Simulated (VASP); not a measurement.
# Ga2SiS (P3m1) in VASP: notebook, part 2 of 2

VASP 6.6.1. The steps go on from the part before.

## (3) Single point, PBE

This run uses another cell than the first one, of 23.17 Å³/atom.

INCAR reads:

```
PREC = Accurate ; ENCUT = 500
EDIFF = 1E-6 ; ISMEAR = 0
SIGMA = 0.1 ; LREAL = F
LASPH = T ; NELM = 120
ALGO = Normal ; ISIF = 2
LWAVE = F ; LCHARG = T
GGA = PE ; LELF = T
LVHAR = T ; NBANDS = 26
GGA_COMPAT = F
```

KPOINTS reads:

```
Automatic mesh
0
Gamma
  6 6 4
```

POSCAR reads:

```
Ga2SiS
1.0
    4.0028910118      0.0000000000      0.0000000000
   -2.0014455059      3.4666053048      0.0000000000
    0.0000000000      0.0000000000      6.6785316890
Ga Si S
2 1 1
Direct
    0.3333333333      0.6666666667      0.1614533190
    0.6666666667      0.3333333333      0.7470758862
    0.6666666667      0.3333333333      0.1130375898
    0.0000000000      0.0000000000      0.6045312050
```

Potentials or basis: VASP PAW PBE potentials, release 64 (Ga_d, Si, S).

Started as:

```console
> cat potpaw_PBE.64/Ga_d/POTCAR potpaw_PBE.64/Si/POTCAR potpaw_PBE.64/S/POTCAR > POTCAR
> mpirun -np 1 vasp_std > vasp.out
```

OUTCAR:

```text
PREC = Accurate
   ENCUT = 500
   EDIFF = 1E-6
   ISMEAR = 0
   LREAL = F
   LASPH = T
   NELM = 120
   ISIF = 2
   GGA = PE

 ion  position               nearest neighbor table
   1  0.333  0.667  0.161-   3 2.33   3 2.33   3 2.33
   2  0.667  0.333  0.747-   3 2.44   4 2.50   4 2.50   4 2.50
   3  0.667  0.333  0.113-   1 2.33   1 2.33   1 2.33   2 2.44
   4  0.000  0.000  0.605-   2 2.50   2 2.50   2 2.50

  LATTYP: Found a hexagonal cell.
 ALAT       =     4.0028910118
 C/A-ratio  =     1.6684270617

  Lattice vectors:

 A1 = (   4.0028910118,   0.0000000000,   0.0000000000)
 A2 = (  -2.0014455059,   3.4666053048,   0.0000000000)
 A3 = (   0.0000000000,   0.0000000000,   6.6785316890)

Analysis of symmetry for initial positions (statically):
=====================================================================
 Subroutine PRICEL returns:
 Original cell was already a primitive cell.

 Routine SETGRP: Setting up the symmetry group for a
 hexagonal supercell.
[... 167 lines left out ...]
  free energy    TOTEN  =       -15.70072135 eV

  energy without entropy =      -15.69508471  energy(sigma->0) =      -15.69790303

 E-fermi :   4.0266     XC(G=0):  -9.2243

 val. band max:        3.8647185994   @ k =   0.0000   0.0000   0.2500
 cond. band min:       4.0452693384   @ k =   0.5000  -0.0000   0.5000
 fundamental gap:      0.1805507390
 Fermi energy:         4.0265627608

 k-point     1 :       0.0000    0.0000    0.0000
  band No.  band energies     occupation
      1     -11.4696      2.00000
      2     -11.4585      2.00000
      3     -11.4585      2.00000
      4     -11.3905      2.00000
      5     -11.3905      2.00000
      6     -10.9052      2.00000
[... 685 lines left out ...]
     25      11.1107      0.00000
     26      11.1837      0.00000

------------------------ aborting loop because EDIFF is reached ----------------------------------------

  FORCE on cell =-STRESS in cart. coord.  units (eV):
  Direction    XX          YY          ZZ          XY          YZ          ZX
  --------------------------------------------------------------------------------------
  -------------------------------------------------------------------------------------
  Total       -0.1930933     -0.1930933      0.4121597      0.0000000     -0.0000000      0.0000000
  in kB       -3.3382481     -3.3382481      7.1255264      0.0000000     -0.0000000      0.0000000
  external PRESSURE =       0.1496767 kB  Pullay stress =       0.0000000 kB

 VOLUME and BASIS-vectors are now :
 -----------------------------------------------------------------------------
  energy-cutoff  :      500.00
  volume of cell :       92.67
      direct lattice vectors                 reciprocal lattice vectors
     4.002891012  0.000000000  0.000000000     0.249819442  0.144233322  0.000000000
    -2.001445506  3.466605305  0.000000000     0.000000000  0.288466644  0.000000000
     0.000000000  0.000000000  6.678531689     0.000000000  0.000000000  0.149733511

 POSITION                                       TOTAL-FORCE (eV/Angst)
 -----------------------------------------------------------------------------------
     -0.00000      2.31107      1.07827         0.000000     -0.000000     -0.056173
      2.00145      1.15554      4.98937        -0.000000      0.000000      0.099913
      2.00145      1.15554      0.75493         0.000000     -0.000000      0.021408
      0.00000      0.00000      4.03738        -0.000000      0.000000     -0.065147
 -----------------------------------------------------------------------------------
    total drift:                                0.000000     -0.000000      0.001076

  FREE ENERGIE OF THE ION-ELECTRON SYSTEM (eV)
  ---------------------------------------------------
  free  energy   TOTEN  =       -15.7007213544 eV

  energy  without entropy=      -15.6950847144  energy(sigma->0) =      -15.69790303
```

OSZICAR:

```text
N       E                     dE             d eps       ncg     rms          rms(c)
DAV:   1     0.241321915290E+03    0.24132E+03   -0.16793E+04  1258   0.191E+03
DAV:   2     0.138955614586E+02   -0.22743E+03   -0.21916E+03  1360   0.422E+02
DAV:   3    -0.154048054359E+02   -0.29300E+02   -0.28761E+02  1548   0.123E+02
DAV:   4    -0.164893699459E+02   -0.10846E+01   -0.10796E+01  1462   0.242E+01
DAV:   5    -0.165202304748E+02   -0.30861E-01   -0.30840E-01  1730   0.375E+00    0.620E+00
DAV:   6    -0.158138775266E+02    0.70635E+00   -0.98946E-01  1730   0.141E+01    0.406E+00
DAV:   7    -0.156985733612E+02    0.11530E+00   -0.69901E-01  1674   0.557E+00    0.153E+00
DAV:   8    -0.156991300019E+02   -0.55664E-03   -0.10910E-01  1438   0.291E+00    0.852E-01
DAV:   9    -0.157005612002E+02   -0.14312E-02   -0.93846E-03  1506   0.631E-01    0.146E-01
DAV:  10    -0.157005367834E+02    0.24417E-04   -0.89543E-04  1516   0.285E-01    0.814E-02
DAV:  11    -0.157007021776E+02   -0.16539E-03   -0.23601E-04  1448   0.999E-02    0.167E-02
DAV:  12    -0.157007156566E+02   -0.13479E-04   -0.30617E-05  1614   0.555E-02    0.874E-03
DAV:  13    -0.157007212166E+02   -0.55600E-05   -0.86130E-06  1150   0.148E-02    0.417E-03
DAV:  14    -0.157007213544E+02   -0.13782E-06   -0.66403E-07  1104   0.709E-03
   1 F= -.15700721E+02 E0= -.15697903E+02  d E =-.563664E-02
```

Wall time 35 s (1 thread of Intel Xeon 8481C, shared host); peak memory 0.22 GiB.

What came out:

- Free energy: -15.7007 eV
- Pressure: 0.0 GPa
- Largest force: 0.100 eV/Å
- Band gap on the k mesh: zero (bands 18 and 19 overlap by 0.06 eV)

Forces on the atoms (eV/Å):
```
Ga   0.000  0.000 -0.056
Ga   0.000  0.000  0.100
Si   0.000  0.000  0.021
S    0.000  0.000 -0.065
```

Caveat: semilocal functionals underestimate gaps, and a narrow one can read as zero.

The gap in the log of VASP goes by the Fermi energy; the results here count the filled bands.